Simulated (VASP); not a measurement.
**CaF2: single point with LDA**

CaF2:

```
CELL_PARAMETERS angstrom
0.00000 2.66277 2.66277
2.66277 0.00000 2.66277
2.66277 2.66277 0.00000
ATOMIC_POSITIONS crystal
Ca 0.00000 0.00000 0.00000
F 0.25000 0.25000 0.25000
F 0.75000 0.75000 0.75000
```

| Quantity | Value |
| --- | --- |
| Program | VASP 6.6.1 |
| Task | single point |
| Functional | LDA |
| Potentials or basis | VASP PAW LDA potentials, release 64 (Ca_sv, F) |
| Cutoff | 600 eV |
| k mesh | 8 × 8 × 8 |
| Occupations | gaussian, width 0.02 eV |
| Spin | no spin polarisation |

```json
{
 "Pressure": "0.5 GPa",
 "Band gap on the k mesh": "7.36 eV (least direct gap 7.63 eV)"
}
```

Levels at points of the mesh, in eV from the valence-band top:
| k point | band 10 | band 11 | band 12 | band 13 | band 14 | band 15 |
| --- | --- | --- | --- | --- | --- | --- |
| (0.00, 0.00, 0.00) | -0.27 | -0.27 | -0.27 | 7.36 | 9.31 | 9.31 |
| (0.50, 0.00, 0.00) | -1.37 | -0.90 | -0.90 | 9.58 | 9.58 | 10.15 |
| (0.50, 0.50, 0.00) | -0.43 | -0.43 | 0.00 | 8.06 | 9.87 | 10.42 |

Run time: 27 s on 1 thread of Intel(R) Xeon(R) Platinum 8259CL CPU @ 2.50GHz (Skylake/Cascade Lake), with other jobs on the host, peak memory 0.16 GiB.

A k mesh can miss the band edges. As with any semilocal functional, this LDA gap is likely too small.
